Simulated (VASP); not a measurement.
Input of a VASP 6.6.1 run:

Contents of INCAR:

```
PREC = Accurate
ENCUT = 520
EDIFF = 1E-6
ISMEAR = -1
SIGMA = 0.01
LREAL = Auto
LASPH = True
NELM = 200
ALGO = Normal
ISIF = 2
LWAVE = False
LCHARG = True
ISPIN = 2
MAGMOM = 0 0 0 0 0 0 0 0 0 0 0 0 0 0 0 0 0.02 0.03 0.02 0 0.07 0.08 0 0.01 0.31 0.01 0 0.04 0.04 0 0 0
LORBIT = 11
NUPDOWN = 1.0
GGA = PE
LELF = True
LVHAR = True
NELECT = 127.0
NBANDS = 88
GGA_COMPAT = False
```

Contents of KPOINTS:

```
Automatic mesh
0
Gamma
  1 1 1
```

The input POSCAR:

```
Si15HC16
1.0
   -4.3797049987      4.3797049987     -4.3797049987
    4.3797049987      4.3797049987      4.3797049987
    4.3797049987     -4.3797049987     -4.3797049987
Si C H
15 16 1
Direct
   -0.0017513522      0.0004873500      0.7483184839
    0.0063794469      0.2512866261      0.5011633005
    0.0061932550      0.5015575952      0.2509358704
   -0.0019503288      0.7485991983     -0.0000875266
    0.2497790578      0.0062436243      0.5018107911
    0.2498415286      0.5022037448      0.0054793272
    0.2497194575      0.7510046388      0.7505123466
    0.4986277163      0.0018005379      0.2516168938
    0.4986831085      0.2520636464      0.0012506897
    0.4924118014      0.4938990580      0.7446019792
    0.4927398883      0.7453648256      0.4938346470
    0.7454743020     -0.0017277048     -0.0021374506
    0.7492446402      0.2510196182      0.7499188703
    0.7494861095      0.5000880222      0.4996248873
    0.7491826725      0.7503505930      0.2505438399
   -0.0165911025     -0.0148247725     -0.0152116083
   -0.0025412813      0.2512110922      0.7510912913
    0.0030800766      0.5024682836      0.5021059413
   -0.0024279103      0.7514818095      0.2507877420
    0.2490643505     -0.0014993025      0.7515086014
    0.2497427738      0.2490221164      0.5215358530
    0.2499119841      0.5223709348      0.2485883900
    0.2490631295      0.7519641678     -0.0019309111
    0.5015437257      0.0038318822      0.5032294063
    0.5280230656      0.2512790270      0.2506909280
    0.5016231357      0.5037459852      0.0033423212
    0.4972057499      0.7492167771      0.7487865808
    0.7501772653     -0.0004043058      0.2504543524
    0.7501770133      0.2508334294     -0.0008715848
    0.7488228593      0.4999520510      0.7501209511
    0.7489530108      0.7506820926      0.4996505400
    0.1257939646      0.1311598685      0.1312159311
```

Potentials or basis: VASP PAW PBE potentials, release 64 (Si, C, H).

Run with:

```sh
$ cat potpaw_PBE.64/Si/POTCAR potpaw_PBE.64/C/POTCAR potpaw_PBE.64/H/POTCAR > POTCAR
$ mpirun -np 1 vasp_gam > vasp.out
```

Q: Estimate the largest force.

A: 0.332 eV/Å.

Forces in eV/Å, atoms in the order of the input:
```
Si  -0.062  0.054  0.034
Si  -0.025  0.019  0.001
Si  -0.034 -0.006 -0.025
Si  -0.067 -0.029 -0.059
Si   0.041  0.033  0.015
Si   0.046 -0.019 -0.031
Si   0.019  0.040 -0.042
Si   0.004  0.048  0.019
Si   0.008 -0.021 -0.054
Si  -0.003  0.017 -0.016
Si  -0.012  0.019 -0.005
Si   0.030 -0.049  0.047
Si  -0.013  0.041  0.015
Si  -0.078  0.011 -0.010
Si  -0.012 -0.017 -0.047
C    0.137  0.057 -0.063
C   -0.048  0.077 -0.228
C   -0.123 -0.137  0.140
C   -0.040  0.217 -0.064
C    0.176  0.065  0.125
C   -0.024 -0.136 -0.089
C   -0.019  0.096  0.124
C    0.171 -0.139 -0.054
C   -0.042 -0.144  0.206
C   -0.039  0.107 -0.103
C   -0.051 -0.219  0.137
C   -0.268  0.140 -0.138
C    0.042  0.105  0.146
C    0.040 -0.140 -0.096
C    0.130  0.148  0.243
C    0.129 -0.233 -0.139
H   -0.013 -0.005  0.009
```

Caveat: the k points lie up to 1.01 Å⁻¹ apart, too coarse for converged energies, forces and pressures; the cell carries a net charge on a neutralising background, which shifts energy and pressure; the total moment is fixed, so each spin has its own Fermi level and the state may be an excited one.

Cost: the PBE single point behind this (32 atoms in its input) needed 4.9 min of wall time on one MPI rank of Intel Xeon (Emerald Rapids). The host was shared, so the time is rough.
